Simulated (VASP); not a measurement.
# SnO (P1) in VASP: notebook

The runs below take SnO through single point, with PBEsol.

Everything below comes from runs of VASP 6.6.1. Logs are shortened: lines on timing, memory, paths and dates and some standing lists are left out, and cuts for length are marked.

## Step 1: The cell of the first run

The typed cell holds 4 atoms: a = 3.355 Å, b = 5.674 Å, c = 4.222 Å, α = 90.00°, β = 90.00°, γ = 90.00°.

## Step 2: Single point, PBEsol

The input, INCAR:

```
SYSTEM = SnO
ALGO = Normal
EDIFF = 1E-6
ENCUT = 600
GGA = PS
GGA_COMPAT = .FALSE.
ISIF = 2
ISMEAR = 0
LASPH = .TRUE.
LCHARG = .FALSE.
LREAL = .FALSE.
LWAVE = .FALSE.
NBANDS = 28
NELM = 120
PREC = Accurate
SIGMA = 0.01
```

The input, KPOINTS:

```
k-points
0
G
  4 2 3
  0 0 0
```

The input, POSCAR:

```
SnO
1.0
    3.3550000000      0.0000000000      0.0000000000
    0.0000000000      5.6741000000      0.0000000000
    0.0000000000      0.0000000000      4.2219700000
Sn O
2 2
Direct
    0.9891500000      0.2072700000      0.5201300000
    0.4867500000      0.7625300000      0.9808128749
    0.0067200000      0.8917900000      0.7603100000
    0.4834700000      0.1168400000      0.2551800000
```

Potentials or basis: VASP PAW PBE potentials, release 64 (Sn_d, O).

The run is started by

```sh
$ cat potpaw_PBE.64/Sn_d/POTCAR potpaw_PBE.64/O/POTCAR > POTCAR
$ mpirun -np 1 vasp_std > vasp.out
```

OUTCAR:

```text
SYSTEM = SnO
   EDIFF = 1E-6
   ENCUT = 600
   GGA = PS
   ISIF = 2
   ISMEAR = 0
   LASPH = .TRUE.
   LREAL = .FALSE.
   NELM = 120
   PREC = Accurate

 ion  position               nearest neighbor table
   1  0.989  0.207  0.520-   3 2.06   4 2.07   4 2.10   2 3.60   2 3.60
   2  0.487  0.763  0.981-   3 2.00   3 2.11   4 2.32   1 3.60   1 3.60
   3  0.007  0.892  0.760-   2 2.00   1 2.06   2 2.11
   4  0.483  0.117  0.255-   1 2.07   1 2.10   2 2.32

  LATTYP: Found a simple orthorhombic cell.
 ALAT       =     3.3550000000
 B/A-ratio  =     1.2584113264
 C/A-ratio  =     1.6912369598

  Lattice vectors:

 A1 = (  -3.3550000000,   0.0000000000,   0.0000000000)
 A2 = (   0.0000000000,   0.0000000000,   4.2219700000)
 A3 = (   0.0000000000,   5.6741000000,   0.0000000000)

Analysis of symmetry for initial positions (statically):
=====================================================================
 Subroutine PRICEL returns:
 Original cell was already a primitive cell.

 Routine SETGRP: Setting up the symmetry group for a
 simple orthorhombic supercell.

 Subroutine GETGRP returns: Found  1 space group operations
 (whereof  1 operations were pure point group operations)
 out of a pool of  8 trial point group operations.

The static configuration has the point symmetry C_1 .

Analysis of symmetry for dynamics (positions and initial velocities):
=====================================================================
 Subroutine PRICEL returns:
 Original cell was already a primitive cell.

 Routine SETGRP: Setting up the symmetry group for a
 simple orthorhombic supercell.

 Subroutine GETGRP returns: Found  1 space group operations
 (whereof  1 operations were pure point group operations)
 out of a pool of  8 trial point group operations.

The dynamic configuration has the point symmetry C_1 .

 Subroutine INISYM returns: Found  1 space group operations
 (whereof  1 operations are pure point group operations),
 and found     1 'primitive' translations

----------------------------------------------------------------------------------------

                                     Primitive cell

  volume of cell :      80.3720

[... 75 lines left out ...]
   ISPIN  =      1    spin polarized calculation?
   LNONCOLLINEAR =      F non collinear calculations
   LSORBIT =      F    spin-orbit coupling
   LASPH  =      T    aspherical Exc in radial PAW
   ENCUT  =  600.0 eV  44.10 Ry    6.64 a.u.   6.70 11.33  8.43*2*pi/ulx,y,z
   NELM   =    120;   NELMIN=  2; NELMDL= -5     # of ELM steps
   EDIFF  = 0.1E-05   stopping-criterion for ELM
   LREAL  =      F    real-space projection
   EDIFFG = 0.1E-04   stopping-criterion for IOM
   NSW    =      0    number of steps for IOM
   IBRION =     -1    ionic relax: 0-MD 1-quasi-New 2-CG
   NFREE  =      0    steps in history (QN), initial steepest desc. (CG)
   ISIF   =      2    stress and relaxation
   ISYM   =      2    0-nonsym 1-usesym 2-fastsym
   POTIM  = 0.5000    time-step for ionic-motion
   TEBEG  =    0.0;   TEEND  =   0.0 temperature during run
   PSTRESS=    0.0 pullay stress
   NELECT =      40.0000    total number of electrons
   NUPDOWN=      -1.0000    fix difference up-down
   EMIN   =  10.00;   EMAX   =-10.00  energy-range for DOS
   EFERMI =   0.00;   METHOD = LEGACY
   ISMEAR =     0;   SIGMA  =   0.01  broadening in eV -4-tet -1-fermi 0-gaus
   EFERMI_NEDOS =   21; number of points for ismear=-14 and -15
   IALGO  =     38    algorithm
   IMIX   =      4    mixing-type and parameters
     AMIX     =   0.40;   BMIX     =  1.00
     AMIX_MAG =   1.60;   BMIX_MAG =  1.00
  volume/ion in A,a.u.               =      20.09       135.59
  Fermi-wavevector in a.u.,A,eV,Ry     =   1.297358  2.451652 22.900491  1.683139
  Thomas-Fermi vector in A             =   2.428756
   LORBIT       =      0    0 simple, 1 ext, 2 COOP (PROOUT), +10 PAW based schemes
   GGA     = PS    functional components
   LHFCALC =     F    Hartree Fock is set to
   AEXX    =    0.0000 exact exchange contribution
   IVDW    =     0    specifies the selected vdW correction
   LEPSILON=     F    determine dielectric tensor
   LRPA    =     F    only Hartree local field effects (RPA)
 non-spin polarized calculation
 Gauss-broadening in eV      SIGMA  =   0.01
  energy-cutoff  :      600.00
  volume of cell :       80.37
 maximum number of plane-waves:      2719
 NGX is ok and might be reduce to    28

 number of electron      39.9999999 magnetization

 Free energy of the ion-electron system (eV)
  ---------------------------------------------------
  ext. energy  EPLUGINS =         0.00000000
  ---------------------------------------------------
  free energy    TOTEN  =       -23.47134929 eV

  energy without entropy =      -23.47134929  energy(sigma->0) =      -23.47134929

 E-fermi :   5.0236     XC(G=0):  -9.7076

 val. band max:        4.9677749544   @ k =   0.0000   0.0000   0.0000
 cond. band min:       6.3996005969   @ k =   0.0000   0.5000   0.3333
 fundamental gap:      1.4318256425
 Fermi energy:         5.0236324010

 k-point     1 :       0.0000    0.0000    0.0000
  band No.  band energies     occupation
      1     -16.7382      2.00000
      2     -16.1536      2.00000
      3     -16.1250      2.00000
      4     -16.0377      2.00000
      5     -15.9987      2.00000
      6     -15.9897      2.00000
[... 423 lines left out ...]
     27      14.5077      0.00000
     28      14.6711      0.00000

------------------------ aborting loop because EDIFF is reached ----------------------------------------

  FORCE on cell =-STRESS in cart. coord.  units (eV):
  Direction    XX          YY          ZZ          XY          YZ          ZX
  --------------------------------------------------------------------------------------
  -------------------------------------------------------------------------------------
  Total        2.5592188      1.3231469      1.4854204     -0.4407030     -2.0751185      0.4921831
  in kB       51.0168153     26.3763081     29.6111520     -8.7852062    -41.3665061      9.8114376
  external PRESSURE =      35.6680918 kB  Pullay stress =       0.0000000 kB

 VOLUME and BASIS-vectors are now :
 -----------------------------------------------------------------------------
  energy-cutoff  :      600.00
  volume of cell :       80.37
      direct lattice vectors                 reciprocal lattice vectors
     3.355000000  0.000000000  0.000000000     0.298062593  0.000000000  0.000000000
     0.000000000  5.674100000  0.000000000     0.000000000  0.176239404  0.000000000
     0.000000000  0.000000000  4.221970000     0.000000000  0.000000000  0.236856254

 POSITION                                       TOTAL-FORCE (eV/Angst)
 -----------------------------------------------------------------------------------
      3.31860      1.17607      2.19597        -0.144991      1.916169      0.191566
      1.63305      4.32667      4.14096         0.724122     -0.689771      1.653967
      0.02255      5.06011      3.21001        -0.860790      0.202645     -0.946557
      1.62204      0.66296      1.07736         0.281659     -1.429043     -0.898976
 -----------------------------------------------------------------------------------
    total drift:                               -0.000532     -0.000268     -0.000322

  FREE ENERGIE OF THE ION-ELECTRON SYSTEM (eV)
  ---------------------------------------------------
  free  energy   TOTEN  =       -23.4713492870 eV

  energy  without entropy=      -23.4713492870  energy(sigma->0) =      -23.47134929
```

OSZICAR:

```text
N       E                     dE             d eps       ncg     rms          rms(c)
DAV:   1     0.455330888902E+03    0.45533E+03   -0.21898E+04   796   0.227E+03
DAV:   2     0.485008196887E+02   -0.40683E+03   -0.39073E+03   792   0.563E+02
DAV:   3    -0.228124800257E+02   -0.71313E+02   -0.70137E+02   848   0.198E+02
DAV:   4    -0.269143125229E+02   -0.41018E+01   -0.40684E+01   948   0.497E+01
DAV:   5    -0.270130011862E+02   -0.98689E-01   -0.98640E-01   852   0.824E+00    0.114E+01
DAV:   6    -0.235592200634E+02    0.34538E+01   -0.14762E+01  1284   0.464E+01    0.510E+00
DAV:   7    -0.235174467261E+02    0.41773E-01   -0.19032E+00   920   0.893E+00    0.259E+00
DAV:   8    -0.234818783618E+02    0.35568E-01   -0.30346E-01  1192   0.430E+00    0.841E-01
DAV:   9    -0.234704211190E+02    0.11457E-01   -0.37094E-02  1208   0.232E+00    0.243E-01
DAV:  10    -0.234711691243E+02   -0.74801E-03   -0.70306E-03   856   0.604E-01    0.138E-01
DAV:  11    -0.234713999886E+02   -0.23086E-03   -0.65095E-04  1104   0.347E-01    0.499E-02
DAV:  12    -0.234713446462E+02    0.55342E-04   -0.18266E-04  1196   0.179E-01    0.129E-02
DAV:  13    -0.234713496575E+02   -0.50113E-05   -0.51138E-05   884   0.558E-02    0.873E-03
DAV:  14    -0.234713492870E+02    0.37047E-06   -0.52893E-06   864   0.239E-02
   1 F= -.23471349E+02 E0= -.23471349E+02  d E =-.662201E-17
```

stdout:

```text
POSCAR found type information on POSCAR SnO
 POSCAR found :  2 types and       4 ions
 scaLAPACK will be used
 -----------------------------------------------------------------------------
|                                                                             |
|                                                                             |
|     You enforced a specific xc type in the INCAR file but a different       |
|     I HOPE YOU KNOW WHAT YOU ARE DOING!                                     |
|                                                                             |
 -----------------------------------------------------------------------------

 LDA part: xc-table for (Slater+PW92), standard interpolation
 POSCAR, INCAR and KPOINTS ok, starting setup
 FFT: planning ... GRIDC
 FFT: planning ... GRID_SOFT
 FFT: planning ... GRID
 WAVECAR not read
 entering main loop
```

It took 86 s on 1 thread of Intel Xeon (Emerald Rapids), shared host; peak memory 0.22 GiB.

Results:

```yaml
Free_energy: -23.4713 eV
Pressure: 3.6 GPa
Largest_force: 1.933 eV/Å
Band_gap_on_the_k_mesh: 1.43 eV (least direct gap 2.27 eV)
```

Forces on the atoms (eV/Å):
```
Sn  -0.145  1.916  0.192
Sn   0.724 -0.690  1.654
O   -0.861  0.203 -0.947
O    0.282 -1.429 -0.899
```

Caveat: the k points lie up to 0.55 Å⁻¹ apart; the PAW data sets were made with another functional, which shifts forces and pressure a little; spin-orbit coupling is left out, which moves the levels of the heavy elements. A k mesh can miss the band edges.

(Continued in part 2 of 2.)
